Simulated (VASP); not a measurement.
A run of VASP 6.6.1 is set up as follows.

Contents of INCAR:

```
SYSTEM = IrRu
ALGO     = Normal         ! electronic algorithm
EDIFF    = 1E-6           ! SCF threshold, eV
ENCUT    = 500            ! plane-wave cutoff, eV
GGA_COMPAT= .FALSE.      
ISIF     = 2              ! what is computed and relaxed
ISMEAR   = 0              ! smearing method
LASPH    = .TRUE.         ! aspherical terms in the spheres
LCHARG   = .FALSE.        ! write CHGCAR
LREAL    = .FALSE.        ! projectors in reciprocal space
LWAVE    = .FALSE.        ! write WAVECAR
NBANDS   = 18             ! bands
NELM     = 120            ! most SCF steps
PREC     = Accurate       ! precision mode
SIGMA    = 0.1            ! smearing width, eV
```

KPOINTS

```
k-points
0
G
  9 9 9
  0 0 0
```

POSCAR

```
IrRu
1.0
    1.3481429100      0.7783506700      4.4257826300
   -1.3481429100      0.7783506700      4.4257826300
    0.0000000000     -1.5567013400      4.4257826300
Ru Ir
1 1
Direct
    0.5000000004      0.5000000004      0.5000000004
    0.0000000000      0.0000000000      0.0000000000
```

Potentials or basis: VASP PAW LDA potentials, release 64 (Ru_pv, Ir).

Command:

```sh
$ cat potpaw_LDA.64/Ru_pv/POTCAR potpaw_LDA.64/Ir/POTCAR > POTCAR
$ mpirun -np 1 vasp_std > vasp.out
```

Task: What does it give for the pressure?

Result: -10.0 GPa.

Task: Predict the band gap on the k mesh.

Result: Zero (an odd number of electrons rules out a gap without spin polarisation).

Stress tensor (GPa, compression positive):
```
 -9.04   0.00   0.00
  0.00  -9.04   0.00
  0.00   0.00 -12.02
```

Caveat: the cell stands under tension; spin-orbit coupling is left out, which moves the levels of the heavy elements.

The LDA single point behind this (2 atoms in its input) took 64 s (wall time) on one MPI rank of Intel Xeon 8481C. The host was shared with other jobs.
